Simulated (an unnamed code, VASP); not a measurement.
# GaP in VASP and in the unnamed code

```
CELL_PARAMETERS angstrom
0.00000 2.72525 2.72525
2.72525 0.00000 2.72525
2.72525 2.72525 0.00000
ATOMIC_POSITIONS crystal
Ga 0.00000 0.00000 0.00000
P 0.25000 0.28000 0.25000
```

Alike in both runs: task single point; functional PBE; k mesh 6 × 6 × 6; no spin polarisation.

```csv
,VASP,unnamed code
version,VASP 6.6.1,unnamed code
potentials or method,"VASP PAW PBE potentials, release 64 (Ga_d, P), cutoff 520 eV","plane waves, PAW"
occupations,"gaussian, width 0.01 eV",fixed
valence electrons in the cell,18,18
```

The unnamed code gave:

| Item | Value |
| --- | --- |
| rms of the force components (eV/Å) | 0.689 |

Task: Estimate VASP's values.

Result: rms of the force components (eV/Å): 0.684.

Atom by atom the forces differ by 0.005 eV/Å (rms over components).

How long it took:

- unnamed code: 2.3 s of wall time on 1 thread of an Arm Neoverse V2.

Each run was timed once on a shared host, so it is rough. A run may also have computed things that aren't shown. The unnamed code was a development build.
